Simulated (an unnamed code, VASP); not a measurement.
# Two plane-wave programs on Mo

File INCAR:

```
SYSTEM = Mo
ALGO = Fast
EDIFF = 1E-6
ENCUT = 520
GGA = CA
ISIF = 2
ISMEAR = 0
LASPH = .True.
LCHARG = .False.
LREAL = .False.
LWAVE = .False.
NBANDS = 36
NELM = 80
PREC = Accurate
SIGMA = 0.15
```

KPOINTS

```
k-points
0
Gamma
  18 18 6
  0 0 0
```

POSCAR

```
Mo
1.0
   -1.5710000000      1.5710000000     -1.5710000000
   -1.5710000000     -1.5710000000      1.5710000000
    0.0000000000      6.9911067812      6.9911067812
Mo
4
Direct
    0.0000000000      0.0000000000      0.7864992157
    0.5000000000      0.5000000000      0.1123570308
    0.0000000000      0.0000000000      0.3370710924
    0.5000000000      0.5000000000      0.5617851540
```

Input for the unnamed code:

```yaml
crystal:
  lattice:
    - [-1.571, 1.571, -1.571]
    - [-1.571, -1.571, 1.571]
    - [0.0, 6.9911067812, 6.9911067812]
  atoms:
    - { symbol: Mo, position: [0.0, 0.0, 0.7864992157] }
    - { symbol: Mo, position: [0.5, 0.5, 0.1123570308] }
    - { symbol: Mo, position: [0.0, 0.0, 0.3370710924] }
    - { symbol: Mo, position: [0.5, 0.5, 0.561785154] }
basis:
  ecutwfc: 420
kpoints:
  mp_grid: { grid: [18, 18, 6] }
hamiltonian:
  xc: lda
scf:
  occupations: { method: gaussian, width: 0.15 }
output:
  forces: true
  stress: true
  eigenvalues: true
```

Alike in both runs: task single point; functional LDA; k mesh 18 × 18 × 6; occupations gaussian, width 0.15 eV; no spin polarisation.

```csv
,VASP,unnamed code
version,VASP 6.6.1,unnamed code
potentials or method,"VASP PAW LDA potentials, release 64 (Mo_sv)","scalar-relativistic, plane waves, PAW"
plane-wave cutoff (eV),520,420
valence electrons in the cell,56,56
```

|  | VASP | unnamed code | unnamed code less VASP |
| --- | --- | --- | --- |
| gap on the k mesh at the Fermi level (eV) | none | none | - |
| pressure (GPa) | -16.7 | -17.5 | -0.86 |
| traceless stress, the component that is largest in VASP (GPa) | -2.76 | -2.72 | +0.045 |
| rms of the force components (eV/Å) | 0.365 | 0.349 | -0.0154 |

LDA's correlation is that of Perdew and Zunger in VASP and of Perdew and Wang (1992) in the unnamed code. Atom by atom the forces differ by 0.017 eV/Å (rms over components). A gap of «none» marks a metal or a gap that the smearing closes.

Cost of the runs:

- unnamed code: 26 s of wall time on 2 threads of an Arm Neoverse V1, started by `dft run input.yaml --threads 2 --pin off --max-ram 5120MiB --backend cpu --events-out ev --progress --plain --runs-dir out`.

Each time is that of a single run on a host shared with other jobs, which can slow it. A run may also have computed things that aren't shown. The unnamed code was a development build. These times show the scale of the cost.
